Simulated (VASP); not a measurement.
Write the native input for VASP 6.6.1 that does the following.

| Item | Value |
| --- | --- |
| Task | single point |
| Functional | PBEsol |
| Potentials or basis | VASP PAW PBE potentials, release 64 (Sr_sv, Te) |
| Cutoff | 400 eV |
| k mesh | 2 × 2 × 2 |
| Occupations | fermi-dirac, width 0.19 eV |
| Spin | no spin polarisation |
| Dipole correction | no |
| Further INCAR settings | ALGO = Normal; EDIFF = 1e-06; NBANDS = 78 |

The structure of SrTe lies in POSCAR:

```
SrTe
1.0
    0.0000000000      6.7055164041      6.7055164041
    6.7055164041      0.0000000000      6.7055164041
    6.7055164041      6.7055164041      0.0000000000
Sr Te
8 8
Direct
   -0.0133920335      0.0023412813      0.0150436587
    0.0091018344     -0.0272357100      0.5167777232
    0.0060615764      0.4911721636     -0.0076829280
    0.0029234885      0.5185388105      0.4969673175
    0.4929210967     -0.0252621110      0.0270035131
    0.4948104367      0.0171192632      0.4829139629
    0.5039556682      0.5413688941     -0.0328349059
    0.5208314005      0.4799938299      0.5076036348
    0.2357497775      0.2652028409      0.2419585461
    0.2698313435      0.2320437989      0.7274104194
    0.2594393772      0.7507308456      0.2445201683
    0.2476027796      0.7505709026      0.7500295573
    0.7229848095      0.2517514533      0.2655536714
    0.7159712557      0.2501039292      0.7750633489
    0.7428380903      0.7541271537      0.2429610043
    0.7457996072      0.7470883968      0.7706197686
```

These files were run (other wordings do the same):

INCAR

```
SYSTEM = SrTe
  PREC = Accurate
  ENCUT = 400
  EDIFF = 1E-6
  ISMEAR = -1
  SIGMA = 0.19
  LREAL = .False.
  LASPH = .True.
  NELM = 120
  ALGO = Normal
  ISIF = 2
  LWAVE = .False.
  LCHARG = .False.
  GGA = PS
  NBANDS = 78
  GGA_COMPAT = .False.
```

KPOINTS

```
regular mesh
0
Gamma
  2 2 2
  0 0 0
```

Potentials or basis: VASP PAW PBE potentials, release 64 (Sr_sv, Te).

The run is started by

```bash
$ cat potpaw_PBE.64/Sr_sv/POTCAR potpaw_PBE.64/Te/POTCAR > POTCAR
$ mpirun -np 1 vasp_std > vasp.out
```

Results of the run:

- Pressure: -0.5 GPa
- Largest force: 1.375 eV/Å
- Band gap on the k mesh: 1.62 eV

Caveat: the atoms stand as in a frame of molecular dynamics; the PAW data sets were made with another functional, which shifts forces and pressure a little; spin-orbit coupling is left out, which moves the levels of the heavy elements.

Wall time 6.3 min on 1 thread of Oxide Virtual Turin-like Processor, with other jobs on the host, peak memory 0.63 GiB.
